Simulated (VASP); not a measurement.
Write the native input for VASP 6.6.1 that does the following.

| Property | Result |
| --- | --- |
| Task | single point |
| Functional | LDA |
| Potentials or basis | VASP PAW LDA potentials, release 64 (O, Mg, S) |
| Cutoff | 600 eV |
| k mesh | 4 × 4 × 4 |
| Occupations | gaussian, width 0.01 eV |
| Spin | no spin polarisation |
| Dipole correction | no |
| Further INCAR settings | ALGO = Normal; EDIFF = 1e-06; NBANDS = 16 |

The structure of Mg2SO lies in POSCAR:

```
Mg2SO
1.0
    3.6748651668      0.0000000000      0.0000000000
    0.0000000000      3.6748651668      0.0000000000
    0.0000000000      0.0000000000      4.8839686242
O Mg S
1 2 1
Direct
    0.0000000000      0.0000000000      0.0000000000
    0.0000000000      0.5000000000      0.8113170150
    0.5000000000      0.0000000000      0.1886829850
    0.5000000000      0.5000000000      0.5000000000
```

One way to write it, as run:

INCAR

```
SYSTEM = Mg2SO
  ALGO = Normal
  EDIFF = 1E-6
  ENCUT = 600
  GGA_COMPAT = .False.
  ISIF = 2
  ISMEAR = 0
  LASPH = .True.
  LCHARG = .False.
  LREAL = .False.
  LWAVE = .False.
  NBANDS = 16
  NELM = 120
  PREC = Accurate
  SIGMA = 0.01
```

KPOINTS

```
k-points
0
Gamma
  4 4 4
  0 0 0
```

Potentials or basis: VASP PAW LDA potentials, release 64 (O, Mg, S).

Run with:

```bash
$ cat potpaw_LDA.64/O/POTCAR potpaw_LDA.64/Mg/POTCAR potpaw_LDA.64/S/POTCAR > POTCAR
$ mpirun -np 1 vasp_std > vasp.out
```

It gave:

- Pressure: -3.6 GPa
- Largest force: 0.029 eV/Å
- Band gap on the k mesh: 1.44 eV (least direct gap 1.59 eV)

Caveat: the k points lie up to 0.43 Å⁻¹ apart.

It took 22 s on 1 thread of Intel(R) Xeon(R) Processor (Emerald Rapids), on a shared host, peak memory 0.17 GiB.
